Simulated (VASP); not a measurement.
**Co: single point with PBEsol**

Crystal: Co.

```
CELL_PARAMETERS angstrom
2.52468 0.00000 0.00000
-1.26234 2.18643 0.00000
0.00000 0.00000 4.18519
ATOMIC_POSITIONS crystal
Co 0.66667 0.33333 0.25986
Co 0.33333 0.66667 0.74014
```

This cell differs from its parent crystal: strain +0.015 along x and y, +0.030 along z.

```
Program             : VASP 6.6.1
Task                : single point
Functional          : PBEsol
Potentials or basis : VASP PAW PBE potentials, release 64 (Co)
Cutoff              : 520 eV
k mesh              : 24 × 24 × 12
Occupations         : gaussian, width 0.15 eV
Spin                : collinear spin, ferromagnetic start
Starting moments    : [1.91, 1.91] μB
```

```json
{"Pressure": "-19.9 GPa", "Largest force": "0.235 eV/Å", "Net moment": "3.31 μB per cell", "Site moments": "Co +1.68 μB", "Valence electrons inside the program's atomic spheres": "Co 8.16"}
```

Forces in eV/Å, atoms in the order of the input:
```
Co   0.000  0.000 -0.235
Co   0.000  0.000  0.235
```

Stress tensor (GPa, compression positive):
```
-18.35   0.00   0.00
  0.00 -18.35   0.00
  0.00   0.00 -22.92
```

Levels at points of the mesh, in eV from the Fermi level:
Spin up:
| k point | band 9 | band 10 | band 11 | band 12 | band 13 | band 14 |
| --- | --- | --- | --- | --- | --- | --- |
| (0.00, 0.00, 0.00) | -1.87 | -0.94 | -0.94 | -0.35 | 5.38 | 21.67 |
| (0.50, 0.00, 0.00) | -0.75 | -0.61 | 1.14 | 3.04 | 8.84 | 9.70 |
| (0.00, 0.00, 0.50) | -1.32 | -1.32 | -1.13 | -1.13 | 13.06 | 14.18 |
| (0.50, 0.00, 0.50) | -0.70 | -0.65 | 1.34 | 1.58 | 6.57 | 6.84 |
Spin down:
| k point | band 4 | band 5 | band 6 | band 7 | band 8 | band 9 | band 10 | band 11 |
| --- | --- | --- | --- | --- | --- | --- | --- | --- |
| (0.00, 0.00, 0.00) | -0.87 | -0.87 | -0.60 | -0.60 | -0.33 | -0.03 | -0.03 | 0.98 |
| (0.50, 0.00, 0.00) | -1.64 | -1.00 | -0.93 | -0.64 | 1.14 | 1.17 | 1.28 | 2.36 |
| (0.00, 0.00, 0.50) | -1.29 | -0.91 | -0.91 | -0.91 | -0.91 | 0.60 | 0.60 | 0.73 |
| (0.50, 0.00, 0.50) | -2.06 | -0.18 | 0.18 | 0.19 | 0.32 | 1.21 | 1.24 | 1.89 |

Run time: 13 min on 1 thread of Intel Xeon 8259CL, with other jobs on the host, peak memory 0.46 GiB.

Caveat: the cell differs from its parent crystal (strain +0.015 along x and y, +0.030 along z); the cell stands under tension; the PAW data sets were made with another functional, which shifts forces and pressure a little.
